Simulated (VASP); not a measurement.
# Mo (Im-3m) in VASP: single point with RPBE

Aim: the single point of Mo with RPBE.

Everything below comes from runs of VASP 6.6.1. Logs are shortened: lines on timing, memory, paths and dates and some standing lists are left out, and cuts for length are marked.

### 1 The cell of the first run

It takes space group Im-3m (No. 229, cubic). The conventional cell has a = 3.175 Å, b = 3.175 Å, c = 3.175 Å, α = 90.00°, β = 90.00°, γ = 90.00°. Within 3.6 Å of Mo (site symmetry m-3m) lie 14 Mo at 2.75 to 3.18 Å.

### 2 Single point, RPBE

Contents of INCAR:

```
SYSTEM = Mo
PREC = Accurate
ENCUT = 500
EDIFF = 1E-6
ISMEAR = -1
SIGMA = 0.15
LREAL = .FALSE.
LASPH = .TRUE.
NELM = 120
ALGO = Normal
ISIF = 2
LWAVE = .FALSE.
LCHARG = .TRUE.
GGA = RP
LELF = .TRUE.
LVHAR = .TRUE.
NBANDS = 13
GGA_COMPAT = .FALSE.
```

Contents of KPOINTS:

```
Automatic mesh
0
G
  16 16 16
  0 0 0
```

Contents of POSCAR:

```
Mo
1.0
   -1.5876514231      1.5876514231      1.5876514231
    1.5876514231     -1.5876514231      1.5876514231
    1.5876514231      1.5876514231     -1.5876514231
Mo
1
Direct
    0.0000000000      0.0000000000      0.0000000000
```

Potentials or basis: VASP PAW PBE potentials, release 64 (Mo_sv).

Command:

```
$ cat potpaw_PBE.64/Mo_sv/POTCAR > POTCAR
$ mpirun -np 1 vasp_std > vasp.out
```

OUTCAR:

```text
SYSTEM = Mo
   PREC = Accurate
   ENCUT = 500
   EDIFF = 1E-6
   ISMEAR = -1
   LREAL = .FALSE.
   LASPH = .TRUE.
   NELM = 120
   ISIF = 2
   GGA = RP

 ion  position               nearest neighbor table
   1  0.000  0.000  0.000-

  LATTYP: Found a body centered cubic cell.
 ALAT       =     3.1753028462

  Lattice vectors:

 A1 = (  -1.5876514231,   1.5876514231,   1.5876514231)
 A2 = (   1.5876514231,  -1.5876514231,   1.5876514231)
 A3 = (   1.5876514231,   1.5876514231,  -1.5876514231)

Analysis of symmetry for initial positions (statically):
=====================================================================
 Subroutine PRICEL returns:
 Original cell was already a primitive cell.

 Routine SETGRP: Setting up the symmetry group for a
 body centered cubic supercell.

 Subroutine GETGRP returns: Found 48 space group operations
 (whereof 48 operations were pure point group operations)
 out of a pool of 48 trial point group operations.

The static configuration has the point symmetry O_h .

Analysis of symmetry for dynamics (positions and initial velocities):
=====================================================================
 Subroutine PRICEL returns:
 Original cell was already a primitive cell.

 Routine SETGRP: Setting up the symmetry group for a
 body centered cubic supercell.

 Subroutine GETGRP returns: Found 48 space group operations
 (whereof 48 operations were pure point group operations)
 out of a pool of 48 trial point group operations.

The dynamic configuration has the point symmetry O_h .

 Subroutine INISYM returns: Found 48 space group operations
 (whereof 48 operations are pure point group operations),
 and found     1 'primitive' translations

----------------------------------------------------------------------------------------

                                     Primitive cell

  volume of cell :      16.0076

  direct lattice vectors                    reciprocal lattice vectors
    -1.587651423  1.587651423  1.587651423     0.000000000  0.314930590  0.314930590
     1.587651423 -1.587651423  1.587651423     0.314930590  0.000000000  0.314930590
     1.587651423  1.587651423 -1.587651423     0.314930590  0.314930590  0.000000000

  length of vectors
     2.749892930  2.749892930  2.749892930     0.445379112  0.445379112  0.445379112

  position of ions in fractional coordinates (direct lattice)
     0.000000000  0.000000000  0.000000000

  ion indices of the primitive-cell ions
   primitive index   ion index
                 1           1

----------------------------------------------------------------------------------------

 KPOINTS: Automatic mesh

Automatic generation of k-mesh.
 Grid dimensions read from file:
 generate k-points for:   16   16   16

 Generating k-lattice:

  Cartesian coordinates                     Fractional coordinates (reciprocal lattice)
     0.000000000  0.019683162  0.019683162     0.062500000  0.000000000  0.000000000
     0.019683162  0.000000000  0.019683162     0.000000000  0.062500000  0.000000000
     0.019683162  0.019683162  0.000000000     0.000000000  0.000000000  0.062500000

  Length of vectors
     0.027836195  0.027836195  0.027836195

  Shift w.r.t. Gamma in fractional coordinates (k-lattice)
     0.000000000  0.000000000  0.000000000

 Subroutine IBZKPT returns following result:
 ===========================================

 Found    145 irreducible k-points:

 Following reciprocal coordinates:
            Coordinates               Weight
  0.000000  0.000000  0.000000      1.000000
  0.062500  0.000000  0.000000     12.000000
  0.125000  0.000000  0.000000     12.000000
  0.187500  0.000000  0.000000     12.000000
  0.250000  0.000000  0.000000     12.000000
  0.312500  0.000000  0.000000     12.000000
[... 16 lines left out ...]
  0.187500  0.187500  0.000000     24.000000
  0.250000  0.187500  0.000000     48.000000
 [... further k-points ...]
   k-points           NKPTS =    145   k-points in BZ     NKDIM =    145   number of bands    NBANDS=     13
   number of dos      NEDOS =    301   number of ions     NIONS =      1
   total plane-waves  NPLWV =   8000
   dimension x,y,z NGX =    20 NGY =   20 NGZ =   20
   dimension x,y,z NGXF=    40 NGYF=   40 NGZF=   40
   ions per type =               1
   NGX,Y,Z   is equivalent  to a cutoff of  12.09, 12.09, 12.09 a.u.
   NGXF,Y,Z  is equivalent  to a cutoff of  24.18, 24.18, 24.18 a.u.
 SYSTEM =  Mo
   PREC   = accura    normal or accurate (medium, high low for compatibility)
   ISTART =      0    job   : 0-new  1-cont  2-samecut
   ICHARG =      2    charge: 1-file 2-atom 10-const
   ISPIN  =      1    spin polarized calculation?
   LNONCOLLINEAR =      F non collinear calculations
   LSORBIT =      F    spin-orbit coupling
   LASPH  =      T    aspherical Exc in radial PAW
   ENCUT  =  500.0 eV  36.75 Ry    6.06 a.u.   5.01  5.01  5.01*2*pi/ulx,y,z
   NELM   =    120;   NELMIN=  2; NELMDL= -5     # of ELM steps
   EDIFF  = 0.1E-05   stopping-criterion for ELM
   LREAL  =      F    real-space projection
   EDIFFG = 0.1E-04   stopping-criterion for IOM
   NSW    =      0    number of steps for IOM
   IBRION =     -1    ionic relax: 0-MD 1-quasi-New 2-CG
   NFREE  =      0    steps in history (QN), initial steepest desc. (CG)
   ISIF   =      2    stress and relaxation
   ISYM   =      2    0-nonsym 1-usesym 2-fastsym
   POTIM  = 0.5000    time-step for ionic-motion
   TEBEG  =    0.0;   TEEND  =   0.0 temperature during run
   PSTRESS=    0.0 pullay stress
   NELECT =      14.0000    total number of electrons
   NUPDOWN=      -1.0000    fix difference up-down
   EMIN   =  10.00;   EMAX   =-10.00  energy-range for DOS
   EFERMI =   0.00;   METHOD = LEGACY
   ISMEAR =    -1;   SIGMA  =   0.15  broadening in eV -4-tet -1-fermi 0-gaus
   EFERMI_NEDOS =   21; number of points for ismear=-14 and -15
   IALGO  =     38    algorithm
   IMIX   =      4    mixing-type and parameters
     AMIX     =   0.40;   BMIX     =  1.00
     AMIX_MAG =   1.60;   BMIX_MAG =  1.00
  volume/ion in A,a.u.               =      16.01       108.02
  Fermi-wavevector in a.u.,A,eV,Ry     =   1.565582  2.958520 33.348499  2.451046
  Thomas-Fermi vector in A             =   2.668036
   LORBIT       =      0    0 simple, 1 ext, 2 COOP (PROOUT), +10 PAW based schemes
   GGA     = RP    functional components
   LHFCALC =     F    Hartree Fock is set to
   AEXX    =    0.0000 exact exchange contribution
   IVDW    =     0    specifies the selected vdW correction
   LEPSILON=     F    determine dielectric tensor
   LRPA    =     F    only Hartree local field effects (RPA)
 non-spin polarized calculation
  energy-cutoff  :      500.00
  volume of cell :       16.01
 maximum number of plane-waves:       420
   NGX =  9   NGY =  9   NGZ =  9

 number of electron      14.0000006 magnetization

 Free energy of the ion-electron system (eV)
  ---------------------------------------------------
  ext. energy  EPLUGINS =         0.00000000
  ---------------------------------------------------
  free energy    TOTEN  =       -10.38739454 eV

  energy without entropy =      -10.34009785  energy(sigma->0) =      -10.36374620

 E-fermi :  12.2650     XC(G=0): -13.1890

 val. band max:       12.2490527308   @ k =   0.3750   0.0000   0.0000
 cond. band min:      12.2744349445   @ k =  -0.1875   0.1875   0.0625
 fundamental gap:      0.0253822137
 Fermi energy:        12.2649675513

 k-point     1 :       0.0000    0.0000    0.0000
  band No.  band energies     occupation
      1     -49.0011      2.00000
      2     -22.3213      2.00000
      3     -22.3213      2.00000
      4     -22.3213      2.00000
      5       5.1481      2.00000
      6      10.9711      1.99964
      7      10.9711      1.99964
      8      10.9711      1.99964
      9      13.9161      0.00003
     10      13.9161      0.00003
     11      27.0731      0.00000
     12      27.0731      0.00000
     13      27.0731      0.00000

 k-point     2 :       0.0625    0.0000    0.0000
  band No.  band energies     occupation
      1     -48.9921      2.00000
      2     -22.3739      2.00000
      3     -22.3376      2.00000
      4     -22.3216      2.00000
      5       5.3165      2.00000
      6      10.8770      1.99981
      7      10.9556      1.99968
      8      11.1279      1.99898
      9      13.7787      0.00008
     10      13.9187      0.00003
     11      27.1966      0.00000
     12      27.3562      0.00000
     13      27.3927      0.00000

 k-point     3 :       0.1250    0.0000    0.0000
  band No.  band energies     occupation
      1     -48.9666      2.00000
      2     -22.5223      2.00000
      3     -22.3838      2.00000
      4     -22.3226      2.00000
      5       5.7912      2.00000
      6      10.6204      1.99997
      7      10.8840      1.99980
      8      11.5902      1.97799
      9      13.4998      0.00053
     10      13.9343      0.00003
     11      27.4634      0.00000
     12      28.1323      0.00000
     13      28.1756      0.00000
[... 305 lines left out ...]
 k-point    23 :       0.1875    0.1875    0.0000
  band No.  band energies     occupation
      1     -48.8255      2.00000
      2     -23.2077      2.00000
      3     -22.6337      2.00000
      4     -22.4159      2.00000
      5       8.0325      2.00000
      6       9.6947      2.00000
      7      10.1387      2.00000
      8      13.1444      0.00567
      9      14.5074      0.00000
     10      15.3519      0.00000
     11      26.4847      0.00000
     12      27.6219      0.00000
     13      30.9568      0.00000

 k-point    24 :       0.2500    0.1875    0.0000
  band No.  band energies     occupation
      1     -48.7891      2.00000
      2     -23.3379      2.00000
      3     -22.7421      2.00000
      4     -22.4331      2.00000
      5       8.2081      2.00000
      6       9.4642      2.00000
      7      10.5054      1.99998
      8      13.3585      0.00136
      9      14.6346      0.00000
     10      16.7576      0.00000
     11      25.2926      0.00000
     12      26.7179      0.00000
     13      29.6146      0.00000

 [... further k-points ...]

------------------------ aborting loop because EDIFF is reached ----------------------------------------

  FORCE on cell =-STRESS in cart. coord.  units (eV):
  Direction    XX          YY          ZZ          XY          YZ          ZX
  --------------------------------------------------------------------------------------
  -------------------------------------------------------------------------------------
  Total        0.0508085      0.0508085      0.0508085     -0.0000000     -0.0000000      0.0000000
  in kB        5.0853620      5.0853620      5.0853620     -0.0000000     -0.0000000      0.0000000
  external PRESSURE =       5.0853620 kB  Pullay stress =       0.0000000 kB

 VOLUME and BASIS-vectors are now :
 -----------------------------------------------------------------------------
  energy-cutoff  :      500.00
  volume of cell :       16.01
      direct lattice vectors                 reciprocal lattice vectors
    -1.587651423  1.587651423  1.587651423     0.000000000  0.314930590  0.314930590
     1.587651423 -1.587651423  1.587651423     0.314930590  0.000000000  0.314930590
     1.587651423  1.587651423 -1.587651423     0.314930590  0.314930590  0.000000000

 POSITION                                       TOTAL-FORCE (eV/Angst)
 -----------------------------------------------------------------------------------
      0.00000      0.00000      0.00000        -0.000000     -0.000000     -0.000000
 -----------------------------------------------------------------------------------
    total drift:                                0.000000     -0.000000      0.000000

  FREE ENERGIE OF THE ION-ELECTRON SYSTEM (eV)
  ---------------------------------------------------
  free  energy   TOTEN  =       -10.3873945414 eV

  energy  without entropy=      -10.3400978526  energy(sigma->0) =      -10.36374620
```

It took 13 s on 1 thread of Intel Xeon 8481C, shared host; peak memory 0.14 GiB.

What came out:

| Property | Result |
| --- | --- |
| Free energy | -10.3874 eV |
| Pressure | 0.5 GPa |
| Band gap on the k mesh | zero (bands 7 and 8 overlap by 5.15 eV) |

Levels at points of the mesh, in eV from the Fermi level:
```
           k point  band 4  band 5  band 6  band 7  band 8  band 9  band 10  band 11
(0.00, 0.00, 0.00)  -34.59   -7.12   -1.29   -1.29   -1.29    1.65     1.65    14.81
(0.50, 0.00, 0.00)  -34.60   -5.15   -3.27    1.56    1.66    2.28     4.59    11.32
(0.50, 0.50, 0.50)  -35.48   -5.23   -5.23    3.86    3.86    3.86     8.92     8.92
```

Caveat: the PAW data sets were made with another functional, which shifts forces and pressure a little.

The gap in the log of VASP goes by the Fermi energy; the results here count the filled bands.